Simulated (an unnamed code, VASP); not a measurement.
# ZnSn2N2 in VASP and in the unnamed code

```xyz
10
Lattice="6.6176 0.0000 0.0000 0.0000 6.6176 0.0000 0.0000 0.0000 5.4320" Properties=species:S:1:pos:R:3 pbc="T T T"
Zn    0.0000    3.3088    0.0000
Zn    3.3088    0.0000    2.7160
Sn    4.9752    0.0000    0.0000
Sn    1.6425    0.0000    0.0000
Sn    0.0000    4.9752    2.7160
Sn    0.0000    1.6425    2.7160
N     5.1685    0.0000    2.7160
N     1.4492    0.0000    2.7160
N     0.0000    5.1685    0.0000
N     0.0000    1.4492    0.0000
```

Alike in both runs: functional PBE; k mesh 2 × 2 × 2; occupations gaussian, width 0.15 eV; no spin polarisation.

The unnamed code relaxed the structure, and its values are those at the end. VASP's run is a single point on that final structure, the one shown.

|  | VASP | unnamed code |
| --- | --- | --- |
| version | VASP 6.6.1 | unnamed code |
| potentials or method | VASP PAW PBE potentials, release 64 (Zn, Sn_d, N_h) | scalar-relativistic, plane waves, PAW |
| plane-wave cutoff (eV) | 1330 | 420 |
| valence electrons in the cell | 100 | 100 |

```csv
,VASP,unnamed code,unnamed code less VASP
gap on the k mesh at the Fermi level (eV),none,none,-
pressure (GPa),0.6,0.4,-0.19
rms of the force components (eV/Å),0.024,0.032,+0.0085
```

A gap of «none» marks a metal or a gap that the smearing closes.

The k mesh is coarse, so the values compare programs but aren't converged.

Time and hardware:

|  | VASP | unnamed code |
| --- | --- | --- |
| wall time | not given | 23 s |
| run on | 1 core | 1 thread |
| processor | Intel Xeon Platinum 8259CL (Skylake/Cascade Lake) | Intel Xeon 6975P-C (Granite Rapids) |
| launch command | `mpirun -np 1 vasp_std > vasp.out` | `dft run input.yaml --threads 1 --pin off --max-ram 2560MiB --backend cpu --events-out ev --progress --plain --runs-dir out` |

Each time is that of a single run on a shared host, so it is rough. The unnamed code's time covers its whole relaxation, of 8 steps. The unnamed code was a development build. These times show the scale of the cost.
